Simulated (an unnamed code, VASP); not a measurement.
One calculation of ZnSe, two programs

File INCAR:

```
SYSTEM = ZnSe
PREC = Accurate
ENCUT = 520
EDIFF = 1E-7
ISMEAR = 0
SIGMA = 0.02
LREAL = .False.
LASPH = .True.
NELM = 80
ALGO = Normal
ISIF = 2
LWAVE = .False.
LCHARG = .False.
GGA = PS
NBANDS = 16
```

Contents of KPOINTS:

```
Automatic mesh
0
Gamma
  8 8 8
  0 0 0
```

Contents of POSCAR:

```
ZnSe
1.0
   -0.0005100840      2.9414277240      2.9537547540
    2.9547749220     -0.0181929960      2.9714376660
    2.9472370140      2.9515727280     -0.0106550880
Zn Se
1 1
Direct
    0.0064983414      0.0010251253     -0.0279853906
    0.7435016586      0.7489748747      0.7779853906
```

Input for the unnamed code:

```yaml
crystal:
  lattice:
    - [-0.000510084, 2.941427724, 2.953754754]
    - [2.954774922, -0.018192996, 2.971437666]
    - [2.947237014, 2.951572728, -0.010655088]
  atoms:
    - { symbol: Zn, position: [0.0064983414, 0.0010251253, -0.0279853906] }
    - { symbol: Se, position: [0.7435016586, 0.7489748747, 0.7779853906] }
basis:
  ecutwfc: 420
kpoints:
  mp_grid: { grid: [8, 8, 8] }
hamiltonian:
  xc: pbesol
scf:
  occupations: { method: gaussian, width: 0.02 }
output:
  forces: true
  stress: true
  eigenvalues: true
  write_density: true
  write_potential: true
  elf: true
  volumetric_format: npy
```

Change from the starting cell: all atoms moved at random, cell strained at random.

Alike in both runs: task single point; functional PBEsol; k mesh 8 × 8 × 8; occupations gaussian, width 0.02 eV; no spin polarisation.

```csv
,VASP,unnamed code
version,VASP 6.6.1,unnamed code
potentials or method,"VASP PAW PBE potentials, release 64 (Zn, Se), cutoff 520 eV","scalar-relativistic, plane waves, PAW"
valence electrons in the cell,18,28
```

VASP gave:

* gap on the k mesh at the Fermi level (eV): 0.56
* least direct gap on the mesh (eV): 0.56
* pressure (GPa): -6.0
* traceless stress, the component that is largest in VASP (GPa): 0.98
* rms of the force components (eV/Å): 0.376

Q: Estimate the unnamed code's values.

A: gap on the k mesh at the Fermi level (eV): 0.56; least direct gap on the mesh (eV): 0.56; pressure (GPa): -6.1; traceless stress, the component that is largest in VASP (GPa): 0.92; rms of the force components (eV/Å): 0.369.

VASP's potentials were made for PBE, not for PBEsol. Atom by atom the forces differ by 0.007 eV/Å (rms over components). VASP's potentials hold 18 valence electrons a cell and the unnamed code's 28, so a difference there can come from the potentials and not from the codes.

Time and hardware:

- unnamed code: 32 s of wall time on 1 thread (processor not recorded), started by `dft run input.yaml --threads 1 --pin off --max-ram 1331MiB --backend cpu --events-out ev --progress --plain --runs-dir out`.

Each time is that of a single run on a shared host, so it is rough. A time includes anything else that the run computed. The unnamed code was a development build. These times show the scale of the cost.
